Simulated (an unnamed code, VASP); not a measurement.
## One calculation of Sr2V, two programs

Contents of INCAR:

```
PREC = Accurate
ENCUT = 600
EDIFF = 1E-7
ISMEAR = 0
SIGMA = 0.1
LREAL = False
LASPH = True
NELM = 150
ALGO = Normal
ISIF = 3
LWAVE = False
LCHARG = False
ISPIN = 2
MAGMOM = 0 0 3.58
LORBIT = 11
LMAXMIX = 4
GGA = PE
IBRION = 2
NSW = 90
EDIFFG = -0.04
```

Contents of KPOINTS:

```
regular mesh
0
Gamma
  3 3 6
```

POSCAR

```
Sr2V
1.0
    5.9229366961      0.0000000000      0.0000000000
   -2.9614683480      5.1294136438      0.0000000000
    0.0000000000      0.0000000000      3.4748680230
Sr V
2 1
Direct
    0.3333333333      0.6666666667      0.5000000000
    0.6666666667      0.3333333333      0.5000000000
    0.0000000000      0.0000000000      0.0000000000
```

Input for the unnamed code:

```yaml
crystal:
  lattice:
    - [5.9229366961, 0.0, 0.0]
    - [-2.961468348, 5.1294136438, 0.0]
    - [0.0, 0.0, 3.474868023]
  atoms:
    - { symbol: Sr, position: [0.3333333333, 0.6666666667, 0.5] }
    - { symbol: Sr, position: [0.6666666667, 0.3333333333, 0.5] }
    - { symbol: V, position: [0.0, 0.0, 0.0], spin: 3.58 }
basis:
  ecutwfc: 420
kpoints:
  mp_grid: { grid: [3, 3, 6] }
hamiltonian:
  xc: pbe
scf:
  occupations: { method: gaussian, width: 0.1 }
  lower_state_search: "off"
output:
  forces: true
  stress: true
  eigenvalues: true
  populations: true
magnetization:
  spin_polarized: true
relax:
  adjacent_minimum: "off"
  f_tol: 0.04
  max_steps: 70
  cell: { stress_tol: 0.4 }
```

Change from the starting cell: species swapped into the TiB2 type (P6/mmm, No. 191).

Alike in both runs: task relaxation of cell and atoms; functional PBE; k mesh 3 × 3 × 6; occupations gaussian, width 0.1 eV; collinear spin.

|  | VASP | unnamed code |
| --- | --- | --- |
| version | VASP 6.6.1 | unnamed code |
| potentials or method | VASP PAW PBE potentials, release 64 (Sr_sv, V_sv) | scalar-relativistic, plane waves, PAW |
| plane-wave cutoff (eV) | 600 | 420 |
| valence electrons in the cell | 33 | 33 |

|  | VASP | unnamed code | unnamed code less VASP |
| --- | --- | --- | --- |
| gap on the k mesh at the Fermi level, each at its own relaxed structure (eV) | none | none | - |
| net moment per atom (μB) | 1.10 | 1.10 | 0.000 |
| size of the moment on the site where the two differ most (μB) | 2.82 | 3.17 | +0.352 |
| relaxed volume (Å³/atom) | 35.40 | 35.19 | -0.212 |
| relaxed length of the cell vector where the two differ most in proportion (Å) | 5.942 | 5.923 | -0.0193 |

Site moments also hang on the region over which each program counts them. A gap of «none» marks a metal or a gap that the smearing closes.

The k mesh is coarse, so the values compare programs but aren't converged.

Time and hardware:

|  | unnamed code | VASP |
| --- | --- | --- |
| wall time | 8.5 s | not given |
| run on | 1 thread | 1 core |
| processor | Arm Neoverse V2 | AMD EPYC 9R45 (Zen 5) |
| launch command | `dft run input.yaml --threads 1 --pin off --max-ram 2560MiB --backend cpu --events-out ev --progress --plain --runs-dir out` | `mpirun -np 1 vasp_std > vasp.out` |

Each time is that of a single run on a shared host, so it is rough. The unnamed code's time covers its whole relaxation, of 2 steps. The unnamed code was a development build.
